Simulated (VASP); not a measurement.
# Mg7Se (I4/mmm) in VASP: notebook

The runs below take Mg7Se through relaxation of cell and atoms, single point, with PBE.

All numbers are computed with VASP 6.6.1; they aren't measurements. Logs are shortened: lines on timing, memory, paths and dates and some standing lists are left out, and cuts for length are marked.

### 1 The cell of the first run

It takes space group I4/mmm (No. 139, tetragonal). Conventional cell: a = 7.680 Å, b = 7.680 Å, c = 6.195 Å, α = 90.00°, β = 90.00°, γ = 90.00°. Within 4.1 Å of Mg (site symmetry 2/m) lie 12 Mg at 3.10 to 3.84 Å and 2 Se at 3.13 Å. Mg (site symmetry mmm) has 12 Mg at 3.10 to 3.84 Å and 2 Se at 3.84 Å within 4.1 Å. Mg (site symmetry 4/mmm) has 2 Se at 3.10 Å and 12 Mg at 3.13 to 3.84 Å within 4.1 Å. Within 4.1 Å of Se (site symmetry 4/mmm) lie 14 Mg at 3.10 to 3.84 Å.

The cell was generated, and may not be a known phase.

### 2 Relaxation of cell and atoms, PBE

File INCAR:

```
SYSTEM = Mg7Se
ALGO = Normal
EDIFF = 1E-7
EDIFFG = -0.01
ENCUT = 600
GGA = PE
IBRION = 2
ISIF = 3
ISMEAR = 0
LASPH = .TRUE.
LCHARG = .FALSE.
LREAL = .FALSE.
LWAVE = .FALSE.
NELM = 80
NSW = 100
PREC = Accurate
SIGMA = 0.1
```

File KPOINTS:

```
k-points
0
G
  6 6 6
  0 0 0
```

File POSCAR:

```
Mg7Se
1.0
   -3.8400443183      3.8400443183      3.0974102817
    3.8400443183     -3.8400443183      3.0974102817
    3.8400443183      3.8400443183     -3.0974102817
Mg Se
7 1
Direct
    0.5000000000      0.0000000000      0.0000000000
    0.0000000000      0.5000000000      0.0000000000
    0.0000000000      0.0000000000      0.5000000000
    0.5000000000      0.5000000000      0.5000000000
    0.5000000000      0.0000000000      0.5000000000
    0.0000000000      0.5000000000      0.5000000000
    0.5000000000      0.5000000000      0.0000000000
    0.0000000000      0.0000000000      0.0000000000
```

Potentials or basis: VASP PAW PBE potentials, release 64 (Mg, Se).

Run with:

```bash
$ cat potpaw_PBE.64/Mg/POTCAR potpaw_PBE.64/Se/POTCAR > POTCAR
$ mpirun -np 1 vasp_std > vasp.out
```

OUTCAR:

```text
SYSTEM = Mg7Se
   EDIFF = 1E-7
   EDIFFG = -0.01
   ENCUT = 600
   GGA = PE
   IBRION = 2
   ISIF = 3
   ISMEAR = 0
   LASPH = .TRUE.
   LREAL = .FALSE.
   NELM = 80
   NSW = 100
   PREC = Accurate

 ion  position               nearest neighbor table
   1  0.500  0.000  0.000-   2 3.10   2 3.10   6 3.13   7 3.13   8 3.13   5 3.13   7 3.13   8 3.13
                             5 3.13   6 3.13
   2  0.000  0.500  0.000-   1 3.10   1 3.10   6 3.13   7 3.13   8 3.13   6 3.13   8 3.13   7 3.13
                             5 3.13   5 3.13
   3  0.000  0.000  0.500-   4 3.10   4 3.10   6 3.13   7 3.13   8 3.13   8 3.13   6 3.13   5 3.13
                             5 3.13   7 3.13
   4  0.500  0.500  0.500-   3 3.10   3 3.10   6 3.13   7 3.13   8 3.13   7 3.13   5 3.13   6 3.13
                             5 3.13   8 3.13
   5  0.500  0.000  0.500-   6 3.10   6 3.10   3 3.13   4 3.13   1 3.13   1 3.13   4 3.13   3 3.13
                             2 3.13   2 3.13
   6  0.000  0.500  0.500-   5 3.10   5 3.10   3 3.13   4 3.13   1 3.13   2 3.13   3 3.13   4 3.13
                             2 3.13   1 3.13
   7  0.500  0.500  0.000-   8 3.10   8 3.10   3 3.13   4 3.13   1 3.13   4 3.13   1 3.13   2 3.13
                             2 3.13   3 3.13
   8  0.000  0.000  0.000-   7 3.10   7 3.10   3 3.13   4 3.13   1 3.13   3 3.13   2 3.13   1 3.13
                             2 3.13   4 3.13

  LATTYP: Found a body centered tetragonal cell.
 ALAT       =     7.6800886366
 C/A-ratio  =     0.8066079516

  Lattice vectors:

 A1 = (  -3.8400443183,   3.8400443183,   3.0974102817)
 A2 = (   3.8400443183,  -3.8400443183,   3.0974102817)
 A3 = (   3.8400443183,   3.8400443183,  -3.0974102817)

Analysis of symmetry for initial positions (statically):
=====================================================================
 Subroutine PRICEL returns:
 Original cell was already a primitive cell.

 Routine SETGRP: Setting up the symmetry group for a
 body centered tetragonal supercell.

 Subroutine GETGRP returns: Found 16 space group operations
 (whereof 16 operations were pure point group operations)
 out of a pool of 16 trial point group operations.

The static configuration has the point symmetry D_4h.

Analysis of symmetry for dynamics (positions and initial velocities):
=====================================================================
 Subroutine PRICEL returns:
 Original cell was already a primitive cell.

 Routine SETGRP: Setting up the symmetry group for a
 body centered tetragonal supercell.

[... 197 lines left out ...]
 -----------------------------------------------------------------------------------
    total drift:                               -0.000000      0.000000     -0.000000

  FREE ENERGIE OF THE ION-ELECTRON SYSTEM (eV)
  ---------------------------------------------------
  free  energy   TOTEN  =       -14.8140758822 eV

  energy  without entropy=      -14.7972052456  energy(sigma->0) =      -14.80564056

--------------------------------------- Ionic step        2  -------------------------------------------

 number of electron      20.0000000 magnetization

 Free energy of the ion-electron system (eV)
  ---------------------------------------------------
  ext. energy  EPLUGINS =         0.00000000
  ---------------------------------------------------
  free energy    TOTEN  =       -14.81466740 eV

  energy without entropy =      -14.79789563  energy(sigma->0) =      -14.80628151

 E-fermi :   3.0658     XC(G=0):  -8.6772

 val. band max:        3.0445222167   @ k =  -0.1667   0.1667   0.0000
 cond. band min:       3.0747109298   @ k =  -0.1667   0.1667   0.0000
 fundamental gap:      0.0301887131
 Fermi energy:         3.0658499933

 k-point     1 :       0.0000    0.0000    0.0000
  band No.  band energies     occupation
      1     -10.1665      2.00000
      2      -2.9872      2.00000
      3      -0.9766      2.00000
      4      -0.9534      2.00000
      5      -0.9534      2.00000
      6       1.1100      2.00000
      7       1.5433      2.00000
      8       1.5433      2.00000
      9       1.7204      2.00000
     10       1.9475      2.00000
     11       2.7680      1.99997
     12       2.7680      1.99997
     13       2.7995      1.99983
     14       4.0482      0.00000
[... 401 lines left out ...]
      2      -2.8599      2.00000
      3      -1.5726      2.00000
      4      -1.4863      2.00000
      5      -0.6328      2.00000
      6      -0.2083      2.00000
      7       0.5976      2.00000
      8       1.0942      2.00000
      9       2.3673      2.00000
     10       2.8155      1.99960
     11       3.4265      0.00000
     12       4.1725      0.00000
     13       4.7943      0.00000
     14       5.7585      0.00000
     15       6.0635      0.00000

 [... further k-points ...]

------------------------ aborting loop because EDIFF is reached ----------------------------------------

  FORCE on cell =-STRESS in cart. coord.  units (eV):
  Direction    XX          YY          ZZ          XY          YZ          ZX
  --------------------------------------------------------------------------------------
  -------------------------------------------------------------------------------------
  Total       -0.0649285     -0.0649285     -0.0243876      0.0000000     -0.0000000      0.0000000
  in kB       -0.5717714     -0.5717714     -0.2147616      0.0000000     -0.0000000      0.0000000
  external PRESSURE =      -0.4527681 kB  Pullay stress =       0.0000000 kB

 VOLUME and BASIS-vectors are now :
 -----------------------------------------------------------------------------
  energy-cutoff  :      600.00
  volume of cell :      181.94
      direct lattice vectors                 reciprocal lattice vectors
    -3.834809191  3.834809191  3.092970823     0.000000000  0.130384584  0.161656876
     3.834809191 -3.834809191  3.092970823     0.130384584  0.000000000  0.161656876
     3.834809191  3.834809191 -3.092970823     0.130384584  0.130384584  0.000000000

 POSITION                                       TOTAL-FORCE (eV/Angst)
 -----------------------------------------------------------------------------------
      5.75221      1.91740      1.54649         0.000000     -0.000000     -0.000000
      1.91740     -1.91740      1.54649        -0.000000     -0.000000      0.000000
      1.91740      1.91740      4.63946         0.000000     -0.000000     -0.000000
      1.91740      1.91740      1.54649         0.000000      0.000000     -0.000000
      0.00000      3.83481      0.00000         0.000000      0.000000     -0.000000
      0.00000      3.83481      3.09297         0.000000      0.000000      0.000000
      3.83481      3.83481      0.00000        -0.000000      0.000000     -0.000000
      0.00000     -0.00000      0.00000        -0.000000      0.000000     -0.000000
 -----------------------------------------------------------------------------------
    total drift:                                0.000000     -0.000000      0.000000

  FREE ENERGIE OF THE ION-ELECTRON SYSTEM (eV)
  ---------------------------------------------------
  free  energy   TOTEN  =       -14.8146673965 eV

  energy  without entropy=      -14.7978956301  energy(sigma->0) =      -14.80628151

 reached required accuracy - stopping structural energy minimisation
```

OSZICAR:

```text
N       E                     dE             d eps       ncg     rms          rms(c)
DAV:   1     0.379024656444E+02    0.37902E+02   -0.70203E+03   900   0.113E+03
DAV:   2    -0.110183928024E+02   -0.48921E+02   -0.47262E+02  1234   0.116E+02
[... 13 lines left out ...]
DAV:   1    -0.148153627363E+02   -0.12869E-02   -0.11876E-02  1152   0.545E-01    0.123E-01
DAV:   2    -0.148146532160E+02    0.70952E-03   -0.21515E-03  1212   0.245E-01    0.336E-02
DAV:   3    -0.148146742738E+02   -0.21058E-04   -0.61543E-04   963   0.130E-01    0.159E-02
DAV:   4    -0.148146674014E+02    0.68724E-05   -0.33298E-05  1080   0.357E-02    0.845E-03
DAV:   5    -0.148146674875E+02   -0.86097E-07   -0.76415E-06  1089   0.165E-02    0.450E-03
DAV:   6    -0.148146673410E+02    0.14651E-06   -0.47238E-07  1040   0.368E-03    0.121E-03
DAV:   7    -0.148146673965E+02   -0.55509E-07   -0.53339E-08   555   0.153E-03
   2 F= -.14814667E+02 E0= -.14806282E+02  d E =-.591514E-03
```

Wall time 3.8 min (1 thread of Intel Xeon Platinum 8259CL at 2.50GHz (Skylake/Cascade Lake), shared host); peak memory 0.42 GiB.

Results:

```
Free energy                           : -14.8147 eV
Relaxed volume                        : 22.74 Å³/atom
Relaxed cell                          : a = 6.243 Å, b = 6.243 Å, c = 6.243 Å, α = 104.21°, β = 104.21°, γ = 120.61°
Space group after relaxing (to 0.1 Å) : I4/mmm (No. 139)
Energy gained by relaxing             : 0.1 meV/atom
Ionic steps                           : 2
Pressure after relaxing               : 0.0 GPa
Band gap on the k mesh                : zero (bands 10 and 11 overlap by 1.12 eV)
```

The path:
| step | energy change (eV) | largest force (eV/Å) | pressure (GPa) | volume (Å³) |
| --- | --- | --- | --- | --- |
| 1 | 0.0000 | 0.0000 | -0.20 | 182.70 |
| 2 | -0.0006 | 0.0000 | -0.05 | 181.94 |

Final structure:
```yaml
crystal:
  lattice:
    - [-3.83481, 3.83481, 3.09297]
    - [3.83481, -3.83481, 3.09297]
    - [3.83481, 3.83481, -3.09297]
  atoms:
    - { symbol: Mg, position: [0.50000, 0.00000, 0.00000] }
    - { symbol: Mg, position: [0.00000, 0.50000, 0.00000] }
    - { symbol: Mg, position: [0.00000, 0.00000, 0.50000] }
    - { symbol: Mg, position: [0.50000, 0.50000, 0.50000] }
    - { symbol: Mg, position: [0.50000, 0.00000, 0.50000] }
    - { symbol: Mg, position: [0.00000, 0.50000, 0.50000] }
    - { symbol: Mg, position: [0.50000, 0.50000, 0.00000] }
    - { symbol: Se, position: [0.00000, 0.00000, 0.00000] }
```

### 3 Relaxation of cell and atoms, PBE

This run uses another cell than the first one, of 22.03 Å³/atom.

File INCAR:

```
PREC = Accurate
ENCUT = 600
EDIFF = 1E-7
ISMEAR = 0
SIGMA = 0.2
LREAL = F
LASPH = T
NELM = 120
ALGO = Normal
ISIF = 3
LWAVE = F
LCHARG = F
GGA = PE
IBRION = 2
NSW = 36
EDIFFG = -0.08
GGA_COMPAT = F
NELMIN = 4
```

File KPOINTS:

```
regular mesh
0
Gamma
  3 3 3
```

File POSCAR:

```
Mg7Se
1.0
   -3.4686161500      3.4686161500      3.6622219400
    3.4686161500     -3.4686161500      3.6622219400
    3.4686161500      3.4686161500     -3.6622219400
Mg Se
7 1
Direct
    0.5000000000      0.5000000000      0.5000000000
    0.0000000000      0.0000000000      0.5000000000
    0.5000000000      0.0000000000      0.0000000000
    0.0000000000      0.5000000000      0.0000000000
    0.5000000000      0.0000000000      0.5000000000
    0.0000000000      0.5000000000      0.5000000000
    0.5000000000      0.5000000000      0.0000000000
    0.0000000000      0.0000000000      0.0000000000
```

Potentials or basis: VASP PAW PBE potentials, release 64 (Mg, Se).

Run with:

```bash
$ cat potpaw_PBE.64/Mg/POTCAR potpaw_PBE.64/Se/POTCAR > POTCAR
$ mpirun -np 1 vasp_std > vasp.out
```

Wall time 10 min (1 thread of Intel Xeon (Emerald Rapids), shared host); peak memory 0.36 GiB.

Results (log left out):

| Quantity | Value |
| --- | --- |
| Free energy | -15.2615 eV |
| Relaxed volume | 22.40 Å³/atom |
| Relaxed cell | a = 6.360 Å, b = 6.360 Å, c = 6.360 Å, α = 120.94°, β = 120.94°, γ = 88.38° |
| Space group after relaxing (to 0.1 Å) | I4/mmm (No. 139) |
| Energy gained by relaxing | 61.3 meV/atom |
| Ionic steps | 11 |
| Pressure after relaxing | -0.1 GPa |
| Band gap on the k mesh | zero (bands 10 and 11 overlap by 1.27 eV) |

Stress tensor (GPa, compression positive):
```
 0.03  0.00  0.00
 0.00  0.03  0.00
 0.00  0.00 -0.45
```

The path:
```csv
step,energy change (eV),largest force (eV/Å),pressure (GPa),volume (Å³)
1,0.0000,0.0000,0.80,176.25
2,-0.0409,0.0000,0.18,179.04
3,-0.1160,0.0000,-1.44,187.43
4,-0.1224,0.0000,-2.10,191.30
5,-0.1391,0.0000,-2.15,191.58
6,-0.1860,0.0000,-2.32,192.36
7,-0.2678,0.0000,-2.62,193.64
8,-0.3371,0.0000,-2.82,195.15
9,-0.4329,0.0000,-1.87,188.68
10,-0.4890,0.0000,-0.43,180.66
11,-0.4902,0.0000,-0.13,179.21
```

Final structure:
```
Mg Se
1.0
    -3.13449    3.13449    4.55999
     3.13449   -3.13449    4.55999
     3.13449    3.13449   -4.55999
Mg Se
7 1
Direct
  0.50000 0.50000 0.50000
  0.00000 0.00000 0.50000
  0.50000 0.00000 0.00000
  0.00000 0.50000 0.00000
  0.50000 0.00000 0.50000
  0.00000 0.50000 0.50000
  0.50000 0.50000 0.00000
  0.00000 0.00000 0.00000
```

Levels at points of the mesh, in eV from the Fermi level:
```csv
k point,band 7,band 8,band 9,band 10,band 11,band 12
"(0.00, 0.00, 0.00)",-1.51,-1.51,-1.49,-1.17,-0.91,-0.91
```

Caveat: the k points lie up to 0.41 Å⁻¹ apart in the final cell, too coarse for converged energies and pressures of a metal.

### 4 Single point, PBE

This run uses another cell than the first one, of 25.64 Å³/atom.

File INCAR:

```
PREC     = Accurate       # precision mode
ENCUT    = 600            # plane-wave cutoff, eV
EDIFF    = 1E-6           # SCF threshold, eV
ISMEAR   = 0              # smearing method
SIGMA    = 0.2            # smearing width, eV
LREAL    = F              # projectors in reciprocal space
LASPH    = T              # aspherical terms in the spheres
NELM     = 120            # most SCF steps
ALGO     = Normal         # electronic algorithm
ISIF     = 2              # what is computed and relaxed
LWAVE    = F              # write WAVECAR
LCHARG   = F              # write CHGCAR
GGA      = PE             # functional
NBANDS   = 20             # bands
GGA_COMPAT= F
```

File KPOINTS:

```
regular mesh
0
Gamma
  4 4 4
```

File POSCAR:

```
Mg7Se
1.0
   -4.1172478852      4.1172478852      3.0244908685
    4.1172478852     -4.1172478852      3.0244908685
    4.1172478852      4.1172478852     -3.0244908685
Mg Se
7 1
Direct
    0.7235561917      0.7235561917      0.4471123834
    0.2764438083      0.2764438083      0.5528876166
    0.7235561917      0.2764438083      0.0000000000
    0.2764438083      0.7235561917      0.0000000000
    0.7500000000      0.2500000000      0.5000000000
    0.2500000000      0.7500000000      0.5000000000
    0.0000000000      0.0000000000      0.0000000000
    0.5000000000      0.5000000000      0.0000000000
```

Run with:

```bash
$ cat potpaw_PBE.64/Mg/POTCAR potpaw_PBE.64/Se/POTCAR > POTCAR
$ mpirun -np 1 vasp_std > vasp.out
```

Wall time 2.1 min (1 thread of Intel Xeon 8481C, shared host); peak memory 0.39 GiB.

Results (log left out):

| Quantity | Value |
| --- | --- |
| Free energy | -14.4790 eV |
| Pressure | -0.2 GPa |
| Largest force | 0.026 eV/Å |
| Band gap on the k mesh | zero (bands 10 and 11 overlap by 0.62 eV) |

Forces in eV/Å, atoms in the order of the input:
```
Mg   0.019  0.019  0.000
Mg  -0.019 -0.019  0.000
Mg  -0.019  0.019  0.000
Mg   0.019 -0.019  0.000
Mg   0.000  0.000  0.000
Mg   0.000  0.000  0.000
Mg   0.000  0.000  0.000
Se   0.000  0.000  0.000
```

Levels at points of the mesh, in eV from the Fermi level:
```
           k point  band 6  band 7  band 8  band 9  band 10  band 11  band 12  band 13  band 14  band 15
(0.00, 0.00, 0.00)   -2.13   -1.23   -0.78   -0.78    -0.78    -0.34    -0.34     0.25     0.79     0.79
(0.50, 0.00, 0.00)   -2.54   -2.49   -1.36   -1.02    -0.71     0.75     1.31     1.72     1.86     2.30
(0.50, 0.50, 0.00)   -2.98   -1.19   -1.15   -1.02    -0.98    -0.38     0.59     1.56     1.62     2.71
(0.50, 0.50, 0.50)   -2.69   -1.78   -1.78   -0.77    -0.58     1.30     2.19     2.19     2.47     2.47
```

Caveat: semilocal functionals underestimate gaps, and a narrow one can read as zero.

### 5 Overview

| task | cell | k mesh | smearing | gap on the mesh (eV) | pressure (GPa) | relaxed volume (Å³/atom) |
| --- | --- | --- | --- | --- | --- | --- |
| relaxation of cell and atoms | relaxed from a = 6.252 Å, angles 104.2, 104.2, 120.6°, 8 atoms, atomic positions A | 6 × 6 × 6 | gaussian 0.1 eV | none | 0.0 | 22.74 |
| relaxation of cell and atoms | relaxed from a = 6.122 Å, angles 111.0, 111.0, 106.5°, 8 atoms, atomic positions A | 3 × 3 × 3 | gaussian 0.2 eV | none | -0.1 | 22.40 |
| single point | a = 6.561 Å, angles 102.3, 102.3, 125.1°, 8 atoms, atomic positions B | 4 × 4 × 4 | gaussian 0.2 eV | none | -0.2 | - |

Alike in all rows: level PBE; potentials or basis VASP PAW PBE potentials, release 64 (Mg, Se); no spin polarisation; cutoff (eV) 600.

Caveats: some runs use coarse meshes; semilocal functionals underestimate gaps, and a narrow one can read as zero (at least some runs).

Absolute energies hang on the potentials; compare differences alone.

The gap in the log of VASP goes by the Fermi energy; the results here count the filled bands.